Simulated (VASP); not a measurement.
# VCrC2 (R-3m) in VASP: settings compared, part 2 of 3

VASP 6.6.1. The steps go on from the part before.

## Step 3: Single point, PBEsol, collinear spin, ferromagnetic start (9.11 Å³/atom)

This run uses another cell than the first one, of 9.11 Å³/atom.

INCAR

```
ALGO = Normal
EDIFF = 1E-7
ENCUT = 520
GGA = PS
ISIF = 2
ISMEAR = -1
ISPIN = 2
LASPH = T
LCHARG = F
LMAXMIX = 4
LORBIT = 11
LREAL = F
LWAVE = F
MAGMOM = 3 2 0 0
NBANDS = 28
NELM = 150
PREC = Accurate
SIGMA = 0.05
```

KPOINTS

```
k-points
0
Gamma
  11 11 11
```

POSCAR

```
VCrC2
1.0
    1.4798530894      0.8543935795      4.8017528086
   -1.4798530894      0.8543935795      4.8017528086
    0.0000000000     -1.7087871590      4.8017528086
Cr V C
1 1 2
Direct
    0.5000000000      0.5000000000      0.5000000000
    0.0000000000      0.0000000000      0.0000000000
    0.2487590000      0.2487590000      0.2487590000
    0.7512410000      0.7512410000      0.7512410000
```

Potentials or basis: VASP PAW PBE potentials, release 64 (Cr_pv, V_sv, C).

Launch:

```sh
$ cat potpaw_PBE.64/Cr_pv/POTCAR potpaw_PBE.64/V_sv/POTCAR potpaw_PBE.64/C/POTCAR > POTCAR
$ mpirun -np 1 vasp_std > vasp.out
```

OUTCAR:

```text
EDIFF = 1E-7
   ENCUT = 520
   GGA = PS
   ISIF = 2
   ISMEAR = -1
   ISPIN = 2
   LASPH = T
   LORBIT = 11
   LREAL = F
   NELM = 150
   PREC = Accurate

 ion  position               nearest neighbor table
   1  0.500  0.500  0.500-   3 2.08   4 2.08   3 2.08   3 2.08   4 2.08   4 2.08   2 2.95   2 2.95
                             2 2.95   2 2.95   2 2.95   2 2.95
   2  0.000  0.000  0.000-   4 2.10   3 2.10   4 2.10   4 2.10   3 2.10   3 2.10   1 2.95   1 2.95
                             1 2.95   1 2.95   1 2.95   1 2.95
   3  0.249  0.249  0.249-   1 2.08   1 2.08   1 2.08   2 2.10   2 2.10   2 2.10
   4  0.751  0.751  0.751-   1 2.08   1 2.08   1 2.08   2 2.10   2 2.10   2 2.10

  LATTYP: Found a trigonal (rhomboedric) cell.
 ALAT       =     5.0967424488
 COS(alpha) =     0.8313905832

  Lattice vectors:

 A1 = (   1.4798530894,   0.8543935795,   4.8017528086)
 A2 = (  -1.4798530894,   0.8543935795,   4.8017528086)
 A3 = (   0.0000000000,  -1.7087871590,   4.8017528086)

Analysis of symmetry for initial positions (statically):
=====================================================================
 Subroutine PRICEL returns:
 Original cell was already a primitive cell.

 Routine SETGRP: Setting up the symmetry group for a
 trigonal (rhombohedral) supercell.

 Subroutine GETGRP returns: Found 12 space group operations
 (whereof 12 operations were pure point group operations)
 out of a pool of 12 trial point group operations.

The static configuration has the point symmetry D_3d.

Analysis of symmetry for dynamics (positions and initial velocities):
=====================================================================
 Subroutine PRICEL returns:
 Original cell was already a primitive cell.

 Routine SETGRP: Setting up the symmetry group for a
 trigonal (rhombohedral) supercell.

 Subroutine GETGRP returns: Found 12 space group operations
 (whereof 12 operations were pure point group operations)
 out of a pool of 12 trial point group operations.

The dynamic configuration has the point symmetry D_3d.

Analysis of structural, dynamic, and magnetic symmetry:
=====================================================================
 Subroutine PRICEL returns:
 Original cell was already a primitive cell.

 Routine SETGRP: Setting up the symmetry group for a
 trigonal (rhombohedral) supercell.

 Subroutine GETGRP returns: Found 12 space group operations
 (whereof 12 operations were pure point group operations)
 out of a pool of 12 trial point group operations.

The overall configuration has the point symmetry D_3d.

 Subroutine INISYM returns: Found 12 space group operations
 (whereof 12 operations are pure point group operations),
 and found     1 'primitive' translations

----------------------------------------------------------------------------------------

                                     Primitive cell

  volume of cell :      36.4274

  direct lattice vectors                    reciprocal lattice vectors
     1.479853089  0.854393580  4.801752809     0.337871376  0.195070130  0.069419095
[... 80 lines left out ...]
 SYSTEM =  unknown system
   PREC   = accura    normal or accurate (medium, high low for compatibility)
   ISTART =      0    job   : 0-new  1-cont  2-samecut
   ICHARG =      2    charge: 1-file 2-atom 10-const
   ISPIN  =      2    spin polarized calculation?
   LNONCOLLINEAR =      F non collinear calculations
   LSORBIT =      F    spin-orbit coupling
   LASPH  =      T    aspherical Exc in radial PAW
   ENCUT  =  520.0 eV  38.22 Ry    6.18 a.u.   9.48  9.48  9.48*2*pi/ulx,y,z
   NELM   =    150;   NELMIN=  2; NELMDL= -5     # of ELM steps
   EDIFF  = 0.1E-06   stopping-criterion for ELM
   LREAL  =      F    real-space projection
   EDIFFG = 0.1E-05   stopping-criterion for IOM
   NSW    =      0    number of steps for IOM
   IBRION =     -1    ionic relax: 0-MD 1-quasi-New 2-CG
   NFREE  =      0    steps in history (QN), initial steepest desc. (CG)
   ISIF   =      2    stress and relaxation
   ISYM   =      2    0-nonsym 1-usesym 2-fastsym
   POTIM  = 0.5000    time-step for ionic-motion
   TEBEG  =    0.0;   TEEND  =   0.0 temperature during run
   PSTRESS=    0.0 pullay stress
   NELECT =      33.0000    total number of electrons
   NUPDOWN=      -1.0000    fix difference up-down
   EMIN   =  10.00;   EMAX   =-10.00  energy-range for DOS
   EFERMI =   0.00;   METHOD = LEGACY
   ISMEAR =    -1;   SIGMA  =   0.05  broadening in eV -4-tet -1-fermi 0-gaus
   EFERMI_NEDOS =   21; number of points for ismear=-14 and -15
   IALGO  =     38    algorithm
   IMIX   =      4    mixing-type and parameters
     AMIX     =   0.40;   BMIX     =  1.00
     AMIX_MAG =   1.60;   BMIX_MAG =  1.00
  volume/ion in A,a.u.               =       9.11        61.46
  Fermi-wavevector in a.u.,A,eV,Ry     =   1.584055  2.993430 34.140152  2.509230
  Thomas-Fermi vector in A             =   2.683731
   LORBIT       =     11    0 simple, 1 ext, 2 COOP (PROOUT), +10 PAW based schemes
   GGA     = PS    functional components
   LHFCALC =     F    Hartree Fock is set to
   AEXX    =    0.0000 exact exchange contribution
   IVDW    =     0    specifies the selected vdW correction
   LEPSILON=     F    determine dielectric tensor
   LRPA    =     F    only Hartree local field effects (RPA)
 spin polarized calculation
  energy-cutoff  :      520.00
  volume of cell :       36.43
 maximum number of plane-waves:      1017
 NGX is ok and might be reduce to    40

 number of electron      32.9999996 magnetization       0.0045506

 number of electron      32.9999996 magnetization      -0.0005471

 Free energy of the ion-electron system (eV)
  ---------------------------------------------------
  ext. energy  EPLUGINS =         0.00000000
  ---------------------------------------------------
  free energy    TOTEN  =       -39.82552680 eV

  energy without entropy =      -39.79540734  energy(sigma->0) =      -39.81046707

 E-fermi :  10.4347     XC(G=0): -13.5073

 val. band max:       10.4342924626   @ k =  -0.4545   0.2727   0.1818
 cond. band min:      10.4398378698   @ k =  -0.4545   0.2727   0.2727
 fundamental gap:      0.0055454071
 Fermi energy:        10.4346631139

 spin component 1

 k-point     1 :       0.0000    0.0000    0.0000
  band No.  band energies     occupation
      1     -54.3233      1.00000
      2     -33.2120      1.00000
      3     -33.1515      1.00000
      4     -33.1515      1.00000
      5     -28.3538      1.00000
      6     -28.1143      1.00000
[... 733 lines left out ...]
     27      22.2890      0.00000
     28      22.7026      0.00000

 [... further k-points ...]

 spin component 2

 k-point     1 :       0.0000    0.0000    0.0000
  band No.  band energies     occupation
      1     -54.3234      1.00000
      2     -33.2125      1.00000
      3     -33.1520      1.00000
      4     -33.1520      1.00000
      5     -28.3539      1.00000
      6     -28.1144      1.00000
[... 733 lines left out ...]
     27      22.2890      0.00000
     28      22.7026      0.00000

 [... further k-points ...]
[... 5 lines left out ...]
  --------------------------------------------------------------------------------------
  -------------------------------------------------------------------------------------
  Total       -4.9837486     -4.9837486     -4.9963214      0.0000000     -0.0000000      0.0000000
  in kB     -219.1992587   -219.1992586   -219.7522470      0.0000000     -0.0000000      0.0000000
  external PRESSURE =    -219.3835881 kB  Pullay stress =       0.0000000 kB

 VOLUME and BASIS-vectors are now :
 -----------------------------------------------------------------------------
  energy-cutoff  :      520.00
  volume of cell :       36.43
      direct lattice vectors                 reciprocal lattice vectors
     1.479853089  0.854393580  4.801752809     0.337871376  0.195070130  0.069419095
    -1.479853089  0.854393580  4.801752809    -0.337871376  0.195070130  0.069419095
     0.000000000 -1.708787159  4.801752809     0.000000000 -0.390140260  0.069419095

 POSITION                                       TOTAL-FORCE (eV/Angst)
 -----------------------------------------------------------------------------------
      0.00000      0.00000      7.20263        -0.000000     -0.000000      0.000000
      0.00000      0.00000      0.00000         0.000000     -0.000000      0.000000
      0.00000      0.00000      3.58344         0.000000     -0.000000      0.009484
      0.00000      0.00000     10.82182         0.000000      0.000000     -0.009484
 -----------------------------------------------------------------------------------
    total drift:                                0.000000      0.000000      0.000000

  FREE ENERGIE OF THE ION-ELECTRON SYSTEM (eV)
  ---------------------------------------------------
  free  energy   TOTEN  =       -39.8255268023 eV

  energy  without entropy=      -39.7954073371  energy(sigma->0) =      -39.81046707

 total charge

# of ion       s       p       d       tot
------------------------------------------
    1        0.316   6.422   4.278  11.016
    2        2.256   6.305   3.137  11.698
    3        0.882   1.485   0.000   2.368
    4        0.882   1.485   0.000   2.368
--------------------------------------------------
tot          4.337  15.698   7.415  27.450

 magnetization (x)

# of ion       s       p       d       tot
------------------------------------------
    1       -0.000  -0.000  -0.001  -0.001
    2       -0.000   0.000  -0.000  -0.000
    3        0.000   0.000   0.000   0.000
    4        0.000   0.000   0.000   0.000
--------------------------------------------------
tot          0.000   0.000  -0.001  -0.001
```

OSZICAR:

```text
N       E                     dE             d eps       ncg     rms          rms(c)
DAV:   1     0.340358631456E+03    0.34036E+03   -0.17223E+04 16368   0.136E+03
DAV:   2    -0.296410782626E+02   -0.37000E+03   -0.34910E+03 16612   0.418E+02
DAV:   3    -0.502251518035E+02   -0.20584E+02   -0.19943E+02 18028   0.101E+02
DAV:   4    -0.506250752899E+02   -0.39992E+00   -0.39808E+00 18456   0.139E+01
[... 18 lines left out ...]
DAV:  23    -0.398255267906E+02   -0.13170E-05   -0.55607E-06 19248   0.193E-02    0.847E-03
DAV:  24    -0.398255270576E+02   -0.26698E-06   -0.23062E-05 19496   0.349E-02    0.452E-03
DAV:  25    -0.398255267903E+02    0.26732E-06   -0.98487E-06 19252   0.238E-02    0.264E-03
DAV:  26    -0.398255268023E+02   -0.12061E-07   -0.16046E-07 12652   0.317E-03
   1 F= -.39825527E+02 E0= -.39810467E+02  d E =-.301195E-01  mag=    -0.0002
```

Run time: 19 min. Hardware: 1 thread of AMD EPYC 7R13 (Zen 3), shared host; peak memory 0.43 GiB.

What came out:

- Free energy: -39.8255 eV
- Pressure: -21.9 GPa
- Largest force: 0.009 eV/Å
- Net moment: 0.00 μB per cell
- Valence electrons inside the program's atomic spheres: Cr 11.02; V 11.70; C 2.37

Forces on the atoms (eV/Å):
```
Cr   0.000  0.000  0.000
V    0.000  0.000  0.000
C    0.000  0.000  0.009
C    0.000  0.000 -0.009
```

Levels at points of the mesh, in eV from the Fermi level:
Spin up:
```
           k point  band 15  band 16  band 17  band 18  band 19  band 20
(0.00, 0.00, 0.00)    -1.31    -0.50    -0.50     0.66     0.66     0.95
```
Spin down:
```csv
k point,band 15,band 16,band 17,band 18,band 19,band 20
"(0.00, 0.00, 0.00)",-1.31,-0.50,-0.50,0.66,0.66,0.95
```

Caveat: the cell stands under tension; an empty level that is flat over the whole mesh can mark a ghost state of the potentials, or a narrow d or f band; the moments typed at the start vanished in this run; the PAW data sets were made with another functional, which shifts forces and pressure a little.

(Part 2 of 3 ends here.)
